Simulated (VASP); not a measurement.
Input of a VASP 6.6.1 run:

File INCAR:

```
PREC = Accurate
ENCUT = 500
EDIFF = 1E-8
ISMEAR = -1
SIGMA = 0.05
LREAL = F
LASPH = T
NELM = 120
ALGO = Normal
ISIF = 3
LWAVE = F
LCHARG = F
GGA = PS
IBRION = 6
NFREE = 2
POTIM = 0.015
NSW = 1
GGA_COMPAT = F
```

The input KPOINTS:

```
regular mesh
0
Gamma
  10 10 8
```

The input POSCAR:

```
Ge
1.0
    1.3971490000     -2.6005160000      0.0000000000
    1.3971490000      2.6005160000      0.0000000000
    0.0000000000      0.0000000000      2.6982310000
Ge
1
Direct
    0.5000000000      0.5000000000      0.0000000000
```

Potentials or basis: VASP PAW PBE potentials, release 64 (Ge_d).

Launch:

```sh
$ cat potpaw_PBE.64/Ge_d/POTCAR > POTCAR
$ mpirun -np 1 vasp_std > vasp.out
```

(1) Estimate the Voigt bulk modulus.

## Answers

(1) 59 GPa.

Note on the elastic constants: the pressures along x, y and z are −5.8, −2.1 and −3.3 GPa, from the first "in kB" line of OUTCAR. By the convention of its IBRION = 6 tables, VASP leaves the pressure out of the nine constants of the upper-left block (C11, C12, …, C33). The slopes of stress against strain, which give the moduli and decide stability, include it. So each of those nine had the mean of the pressures along its two axes added, and the others, such as C44, are unchanged. For a stress that isn't hydrostatic this is approximate, and the constants may still be off by about 3.7 GPa. That makes C11 125 GPa in place of 130, and the Voigt bulk modulus 59 GPa in place of 63.

Caveat: the cell is under stress, which shifts elastic constants; the PAW data sets were made with another functional, which shifts forces and pressure a little.

The PBEsol elastic-constant run behind this needed 5.9 min on one MPI rank of virtual AMD Turin. The host was shared with other jobs.
